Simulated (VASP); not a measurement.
Runs of VASP 6.6.1 on PtSe2. The structure is that of space group P-3m1 (No. 164), or close to it. The cells are those of the table. 

```tsv
cell	gap on the mesh (eV)	pressure (GPa)	largest force (eV/Å)
a = 3.724, b = 3.682, c = 5.062 Å, angles 90.0, 90.0, 120.4°, 3 atoms	none	(b)	0.52
a = 3.724, b = 3.641, c = 5.062 Å, angles 90.0, 90.0, 120.8°, 3 atoms	none	(a)	0.75
a = 3.724, b = 3.808, c = 5.062 Å, angles 90.0, 90.0, 119.3°, 3 atoms	none	-2.0	0.12
a = 3.724, b = 3.599, c = 5.062 Å, angles 90.0, 90.0, 121.2°, 3 atoms	none	10.4	1.02
a = 3.724, b = 3.766, c = 5.062 Å, angles 90.0, 90.0, 119.6°, 3 atoms	none	0.0	0.17
a = 3.724, b = 3.850, c = 5.062 Å, angles 90.0, 90.0, 118.9°, 3 atoms	none	-3.7	0.19
```

Alike in all rows: task single point; level PBEsol; potentials or basis VASP PAW PBE potentials, release 64 (Pt, Se); no spin polarisation; k mesh 12 × 12 × 10; cutoff (eV) 520; smearing gaussian 0.15 eV.

Q: Estimate the missing entries.

A: (a) 7.4; (b) 4.7.

Caveats: the PAW data sets were made with another functional, which shifts forces and pressure a little; spin-orbit coupling is left out, which moves the levels of the heavy elements; the cell stands under pressure (at least some runs); the stress differs along the axes, from 5 to 11 GPa (at least some runs); the stress differs along the axes, from 7 to 16 GPa (at least some runs); the stress differs along the axes, from -7 to -1 GPa (at least some runs).

A k mesh can miss the band edges, and the runs leave out spin-orbit coupling on Pt, Se.

A gap of «none» marks levels without a gap at the run's occupations.

Time and hardware: 6 timed runs behind this (PBEsol single point; inputs of 3 atoms) took 3.4 to 10 min of wall time each (median 6.5 min), on one MPI rank of Intel Xeon Platinum 8488C (Sapphire Rapids) or virtual AMD Turin. Launch command: `mpirun -np 1 vasp_std > vasp.out`. The hosts were shared with other jobs.
